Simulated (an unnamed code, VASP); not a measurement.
## Two plane-wave programs on Co

```
Co
1.0
     2.44309    0.00000    0.00000
     0.00000    2.44309    0.00000
     0.00000    0.00000    3.45330
Co
2
Direct
  0.00000 0.00000 0.00000
  0.50000 0.50000 0.50000
```

Alike in both runs: task single point; functional PBE; k mesh 14 × 14 × 10; occupations fermi-dirac, width 0.05 eV; collinear spin.

|  | VASP | unnamed code |
| --- | --- | --- |
| version | VASP 6.6.1 | unnamed code |
| potentials or method | VASP PAW PBE potentials, release 64 (Co_sv) | plane waves (420 eV) with PAW, scalar-relativistic |
| plane-wave cutoff (eV) | 690 | 420 |
| valence electrons in the cell | 34 | 34 |

|  | VASP | unnamed code | unnamed code less VASP |
| --- | --- | --- | --- |
| pressure (GPa) | 12.2 | 13.6 | +1.48 |
| traceless stress, the component that is largest in VASP (GPa) | 0.13 | 0.13 | +0.003 |
| net moment per atom (μB) | 1.60 | 1.60 | 0.000 |
| size of the moment on the site where the two differ most (μB) | 1.65 | 1.66 | +0.007 |

Site moments also hang on the region over which each program counts them.

Cost of the runs:

|  | VASP | unnamed code |
| --- | --- | --- |
| wall time | not given | 27 s |
| run on | 1 core | 1 thread |
| processor | Intel Xeon Platinum 8259CL (Skylake/Cascade Lake) | Intel Xeon Platinum 8259CL (Skylake/Cascade Lake) |
| launch command | `mpirun -np 1 vasp_std > vasp.out` | `dft run input.yaml --threads 1 --pin off --max-ram 3584MiB --backend cpu --events-out ev --progress --plain --runs-dir out` |

Each run was timed once on a host shared with other jobs, which can slow it. A time includes anything else that the run computed. The unnamed code was a development build.
